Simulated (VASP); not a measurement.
A run of VASP 6.6.1 is set up as follows.

Contents of INCAR:

```
SYSTEM = Si2Ni
PREC = Accurate
ENCUT = 520
EDIFF = 1E-6
ISMEAR = 1
SIGMA = 0.1
LREAL = .False.
LASPH = .True.
NELM = 120
ALGO = Normal
ISIF = 2
LWAVE = .False.
LCHARG = .False.
LDIPOL = .True.
IDIPOL = 3
DIPOL = 0.5 0.5 0.500
GGA = PE
NBANDS = 79
GGA_COMPAT = .False.
NELMDL = -8
```

Contents of KPOINTS:

```
Automatic mesh
0
Gamma
  8 8 1
  0 0 0
```

Contents of POSCAR:

```
Si2Ni
1.0
    3.8512301292      0.0000000000      0.0000000000
   -1.9256150646      3.3352631277      0.0000000000
    0.0000000000      0.0000000000     34.4393891367
Si Ni
14 7
Direct
    0.0000000000      1.0000000000      0.2078264436
    0.3333333333      0.6666666667      0.2490878125
    0.6666666667      0.3333333333      0.2954979232
    1.0000000000      1.0000000000      0.3407343633
    0.3333333333      0.6666666667      0.3864347698
    0.6666666667      0.3333333333      0.4314758627
    0.0000000000      0.0000000000      0.4774796046
    0.3333333333      0.6666666667      0.5225219884
    0.6666666667      0.3333333333      0.5685254027
    1.0000000000      0.0000000000      0.6135668237
    0.3333333333      0.6666666667      0.6592667216
    0.6666666667      0.3333333333      0.7045034433
    0.0000000000      0.0000000000      0.7509131395
    0.3333333333      0.6666666667      0.7921743860
    0.6666666667      0.3333333333      0.2280693723
    0.3333333333      0.6666666667      0.3179045102
    0.0000000000      0.0000000000      0.4091607750
    0.6666666667      0.3333333333      0.5000009834
    0.3333333333      0.6666666667      0.5908409824
    0.0000000000      0.0000000000      0.6820964033
    0.6666666667      0.3333333333      0.7719314918
```

Potentials or basis: VASP PAW PBE potentials, release 64 (Si, Ni).

The run is started by

```bash
$ cat potpaw_PBE.64/Si/POTCAR potpaw_PBE.64/Ni/POTCAR > POTCAR
$ mpirun -np 1 vasp_std > vasp.out
```

(1) Estimate the band gap on the k mesh.

(2) Predict the largest force.

Results:

(1) zero (bands 63 and 64 overlap by 1.52 eV).

(2) 0.049 eV/Å.

Run time: the PBE single point behind this (21 atoms in its input) needed 25 min (wall time) on one MPI rank of virtual AMD Turin. The host was shared with other jobs, which can slow a run.
